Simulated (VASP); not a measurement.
Crystal: BaZrO3.

```
Ba Zr O
1.0
     4.19134    0.00000    0.00000
     0.00000    4.19134    0.00000
     0.00000    0.00000    4.19134
Ba Zr O
1 1 3
Direct
  0.00000 0.00000 0.00000
  0.50000 0.50000 0.50000
  0.00000 0.50000 0.50000
  0.50000 0.00000 0.50000
  0.50000 0.50000 0.00000
```

Base run:

* Program: VASP 6.6.1
* Functional: LDA
* Potentials or basis: VASP PAW LDA potentials, release 64 (Ba_sv, Zr_sv, O)
* Cutoff: 600 eV
* k mesh: 4 × 4 × 4
* Occupations: gaussian, width 0.01 eV
* Spin: no spin polarisation

Its results: band gap on the k mesh 3.06 eV (least direct gap 3.28 eV); pressure -4.0 GPa.

**Question.** The run is repeated on the same cell with these changes: k mesh from 4 × 4 × 4 to 2 × 2 × 2. What comes out?

**Answer.** Band gap on the k mesh 2.87 eV (least direct gap 3.09 eV); pressure -2.2 GPa.

Caveats: some runs use coarse meshes; spin-orbit coupling is left out, which moves the levels of the heavy elements; the cell stands under tension (at least some runs).

A k mesh can miss the band edges.

Run times: of two timed runs behind this (LDA single point; inputs of 5 atoms), the shorter took 22 s of wall time and the longer 43 s, on one MPI rank of Intel Xeon 8481C. Launch command: `mpirun -np 1 vasp_std > vasp.out`. The hosts were shared, so the times are rough.
